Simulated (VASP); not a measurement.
# Sr (P6_3/mmc) in VASP: further runs, part 2 of 2

VASP 6.6.1.

**6. Single point, revPBE (57.76 Å³/atom)**

INCAR

```
PREC = Accurate
ENCUT = 520
EDIFF = 1E-7
ISMEAR = -1
SIGMA = 0.1
LREAL = False
LASPH = True
NELM = 80
ALGO = Normal
ISIF = 2
LWAVE = False
LCHARG = True
GGA = RE
LELF = True
LVHAR = True
NBANDS = 28
```

KPOINTS

```
Automatic mesh
0
Gamma
  10 10 3
```

POSCAR

```
Sr
1.0
    4.3356383655      0.0000000000      0.0000000000
   -2.1678191827      3.7547729661      0.0000000000
    0.0000000000      0.0000000000     14.1927275774
Sr
4
Direct
    1.0000000000      1.0000000000      1.0000000000
    0.0000000000      0.0000000000      0.5000000000
    0.3333333333      0.6666666667      0.2500000000
    0.6666666667      0.3333333333      0.7500000000
```

Potentials or basis: VASP PAW PBE potentials, release 64 (Sr_sv).

On the command line:

```console
cat potpaw_PBE.64/Sr_sv/POTCAR > POTCAR
mpirun -np 1 vasp_std > vasp.out
```

Wall time 5.6 min (1 thread of Oxide Virtual Turin-like, shared host); peak memory 0.35 GiB.

Results (log left out):

```
Free energy            : -6.0070 eV
Pressure               : 0.0 GPa
Band gap on the k mesh : zero (bands 20 and 21 overlap by 0.15 eV)
```

Levels at points of the mesh, in eV from the Fermi level:
```tsv
k point	band 18	band 19	band 20	band 21	band 22	band 23
(0.00, 0.00, 0.00)	-2.64	-2.64	-1.06	0.00	1.27	1.29
(0.50, 0.00, 0.00)	-0.74	-0.73	-0.54	0.06	0.19	0.35
```

Caveat: the PAW data sets were made with another functional, which shifts forces and pressure a little.

**7. Single point, revPBE (60.07 Å³/atom)**

This run uses another cell than the first one, of 60.07 Å³/atom.

INCAR

```
SYSTEM = Sr
ALGO = Normal
EDIFF = 1E-6
ENCUT = 520
GGA = RE
ISIF = 2
ISMEAR = -1
LASPH = .True.
LCHARG = .False.
LREAL = .False.
LWAVE = .False.
NBANDS = 28
NELM = 100
PREC = Accurate
SIGMA = 0.1
```

KPOINTS

```
k-points
0
Gamma
  10 10 3
  0 0 0
```

POSCAR

```
Sr
1.0
    4.3926927815      0.0000000000      0.0000000000
   -2.1963463907      3.8041835398      0.0000000000
    0.0000000000      0.0000000000     14.3794954109
Sr
4
Direct
    1.0000000000      1.0000000000      1.0000000000
    0.0000000000      0.0000000000      0.5000000000
    0.3333333333      0.6666666667      0.2500000000
    0.6666666667      0.3333333333      0.7500000000
```

Potentials or basis: VASP PAW PBE potentials, release 64 (Sr_sv).

On the command line:

```console
cat potpaw_PBE.64/Sr_sv/POTCAR > POTCAR
mpirun -np 1 vasp_std > vasp.out
```

OUTCAR:

```text
SYSTEM = Sr
   EDIFF = 1E-6
   ENCUT = 520
   GGA = RE
   ISIF = 2
   ISMEAR = -1
   LASPH = .True.
   LREAL = .False.
   NELM = 100
   PREC = Accurate

 ion  position               nearest neighbor table
   1  0.000  0.000  0.000-   3 4.40   4 4.40   3 4.40   4 4.40   4 4.40   3 4.40
   2  0.000  0.000  0.500-   3 4.40   4 4.40   3 4.40   4 4.40   4 4.40   3 4.40
   3  0.333  0.667  0.250-   1 4.40   2 4.40   1 4.40   2 4.40   1 4.40   2 4.40
   4  0.667  0.333  0.750-   1 4.40   2 4.40   1 4.40   2 4.40   1 4.40   2 4.40

  LATTYP: Found a hexagonal cell.
 ALAT       =     4.3926927815
 C/A-ratio  =     3.2735035492

  Lattice vectors:

 A1 = (   4.3926927815,   0.0000000000,   0.0000000000)
 A2 = (  -2.1963463907,   3.8041835398,   0.0000000000)
 A3 = (   0.0000000000,   0.0000000000,  14.3794954109)

Analysis of symmetry for initial positions (statically):
=====================================================================
 Subroutine PRICEL returns:
 Original cell was already a primitive cell.

 Routine SETGRP: Setting up the symmetry group for a
 hexagonal supercell.

 Subroutine GETGRP returns: Found 24 space group operations
 (whereof 12 operations were pure point group operations)
[... 171 lines left out ...]

 val. band max:        1.3322012923   @ k =   0.3000  -0.0000   0.0000
 cond. band min:       1.3503183566   @ k =   0.3000   0.2000   0.3333
 fundamental gap:      0.0181170643
 Fermi energy:         1.3486598724

 k-point     1 :       0.0000    0.0000    0.0000
  band No.  band energies     occupation
      1     -35.4587      2.00000
      2     -35.4549      2.00000
      3     -35.4536      2.00000
      4     -35.4498      2.00000
      5     -17.4975      2.00000
      6     -17.4298      2.00000
[... 733 lines left out ...]
     27       2.8829      0.00000
     28       3.1726      0.00000

 [... further k-points ...]

------------------------ aborting loop because EDIFF is reached ----------------------------------------

  FORCE on cell =-STRESS in cart. coord.  units (eV):
  Direction    XX          YY          ZZ          XY          YZ          ZX
  --------------------------------------------------------------------------------------
  -------------------------------------------------------------------------------------
  Total       -0.6136822     -0.6136822     -0.5677397     -0.0000000     -0.0000000      0.0000000
  in kB       -4.0918354     -4.0918354     -3.7855054     -0.0000000     -0.0000000      0.0000000
  external PRESSURE =      -3.9897254 kB  Pullay stress =       0.0000000 kB

 VOLUME and BASIS-vectors are now :
 -----------------------------------------------------------------------------
  energy-cutoff  :      520.00
  volume of cell :      240.29
      direct lattice vectors                 reciprocal lattice vectors
     4.392692782  0.000000000  0.000000000     0.227650794  0.131434247  0.000000000
    -2.196346391  3.804183540  0.000000000     0.000000000  0.262868495  0.000000000
     0.000000000  0.000000000 14.379495411     0.000000000  0.000000000  0.069543469

 POSITION                                       TOTAL-FORCE (eV/Angst)
 -----------------------------------------------------------------------------------
      0.00000      0.00000      0.00000        -0.000000      0.000000     -0.000000
      0.00000      0.00000      7.18975        -0.000000      0.000000     -0.000000
     -0.00000      2.53612      3.59487        -0.000000      0.000000      0.000000
      2.19635      1.26806     10.78462         0.000000     -0.000000     -0.000000
 -----------------------------------------------------------------------------------
    total drift:                               -0.000000      0.000000      0.000000

  FREE ENERGIE OF THE ION-ELECTRON SYSTEM (eV)
  ---------------------------------------------------
  free  energy   TOTEN  =        -5.9962268194 eV

  energy  without entropy=       -5.8110354241  energy(sigma->0) =       -5.90363112
```

stdout:

```text
POSCAR found type information on POSCAR Sr
 POSCAR found :  1 types and       4 ions
 scaLAPACK will be used
 -----------------------------------------------------------------------------
|                                                                             |
|                                                                             |
|     You enforced a specific xc type in the INCAR file but a different       |
|     I HOPE YOU KNOW WHAT YOU ARE DOING!                                     |
|                                                                             |
 -----------------------------------------------------------------------------

 LDA part: xc-table for (Slater+PW92), standard interpolation
 POSCAR, INCAR and KPOINTS ok, starting setup
 FFT: planning ... GRIDC
 FFT: planning ... GRID_SOFT
 FFT: planning ... GRID
 WAVECAR not read
 entering main loop
```

Run time: 5.3 min. Hardware: 1 thread of Oxide Virtual Turin-like, shared host; peak memory 0.4 GiB.

Results:

* Free energy: -5.9962 eV
* Pressure: -0.4 GPa
* Band gap on the k mesh: zero (bands 20 and 21 overlap by 0.18 eV)

Levels at points of the mesh, in eV from the Fermi level:
```
           k point  band 17  band 18  band 19  band 20  band 21  band 22  band 23  band 24
(0.00, 0.00, 0.00)    -3.47    -2.61    -2.60    -1.04    -0.04     1.26     1.28     2.18
(0.50, 0.00, 0.00)    -1.04    -0.74    -0.72    -0.52     0.05     0.16     0.37     0.38
```

Caveat: the PAW data sets were made with another functional, which shifts forces and pressure a little.

**8. Overview**

```csv
cell,k mesh,gap on the mesh (eV),pressure (GPa)
"a = 4.336, b = 4.336, c = 14.193 Å, angles 90.0, 90.0, 120.0°, 4 atoms",9 × 9 × 3,none,0.0
"a = 4.155, b = 4.155, c = 13.601 Å, angles 90.0, 90.0, 120.0°, 4 atoms",10 × 10 × 3,none,1.7
"a = 4.217, b = 4.217, c = 13.804 Å, angles 90.0, 90.0, 120.0°, 4 atoms",10 × 10 × 3,none,1.1
"a = 4.277, b = 4.277, c = 14.001 Å, angles 90.0, 90.0, 120.0°, 4 atoms",10 × 10 × 3,none,0.5
"a = 4.336, b = 4.336, c = 14.193 Å, angles 90.0, 90.0, 120.0°, 4 atoms",10 × 10 × 3,none,0.0
"a = 4.393, b = 4.393, c = 14.379 Å, angles 90.0, 90.0, 120.0°, 4 atoms",10 × 10 × 3,none,-0.4
```

Alike in all rows: task single point; level revPBE; potentials or basis VASP PAW PBE potentials, release 64 (Sr_sv); no spin polarisation; cutoff (eV) 520; smearing fermi-dirac 0.1 eV.

Caveats: the PAW data sets were made with another functional, which shifts forces and pressure a little.

Total energies depend on the potentials used, so only differences within one code and one set of settings carry meaning.

The gap in the log of VASP goes by the Fermi energy; the results here count the filled bands.